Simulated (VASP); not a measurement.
SiB2:

```
Si B
1.0
     2.42136    0.00000    0.00000
     0.00000    2.42136    0.00000
     0.00000    0.00000    4.62621
Si B
1 2
Direct
  0.00000 0.00000 0.00000
  0.50000 0.50000 0.27000
  0.50000 0.50000 0.73000
```

The cell was generated, and may not be a known phase.

| Property | Result |
| --- | --- |
| Program | VASP 6.6.1 |
| Task | relaxation of cell and atoms |
| Functional | PBE |
| Potentials or basis | VASP PAW PBE potentials, release 64 (Si, B) |
| Cutoff | 500 eV |
| k mesh | 8 × 8 × 4 |
| Occupations | gaussian, width 0.2 eV |
| Spin | no spin polarisation |

At the start: pressure 11.0 GPa; volume 9.04 Å³/atom.

Task: How do energy, volume and symmetry change on relaxing?

Result: Over 8 steps the energy falls by 384.3 meV/atom and the volume is 9.31 Å³/atom (+3.0 %); space group P4/mmm (No. 123, to 0.1 Å) before and after.

The path:
```tsv
step	energy change (eV)	largest force (eV/Å)	pressure (GPa)	volume (Å³)
1	0.0000	3.3188	11.03	27.12
2	-1.0997	0.6116	-7.32	29.50
3	-1.1013	0.4321	-7.37	29.57
4	-1.1074	1.0242	3.83	27.82
5	-1.1320	0.2459	-1.76	28.61
6	-1.1490	0.2143	0.84	27.89
7	-1.1490	0.2029	0.77	27.91
8	-1.1528	0.0570	0.14	27.94
```

Final structure:
```xyz
3
Lattice="2.5222 0.0000 0.0000 0.0000 2.5222 0.0000 0.0000 0.0000 4.3924" Properties=species:S:1:pos:R:3 pbc="T T T"
Si    0.0000    2.5222    0.0000
B     1.2611    1.2611    1.3626
B     1.2611    1.2611    3.0297
```

Caveat: the relaxation stopped at a loose force limit of 0.08 eV/Å, so its end isn't a converged minimum.

Time and hardware: the PBE cell relaxation behind this (3 atoms in its input) took 37 s (wall time) on one MPI rank of Intel Xeon 8481C. The command was `mpirun -np 1 vasp_std > vasp.out`. The host was shared, so the time is rough.
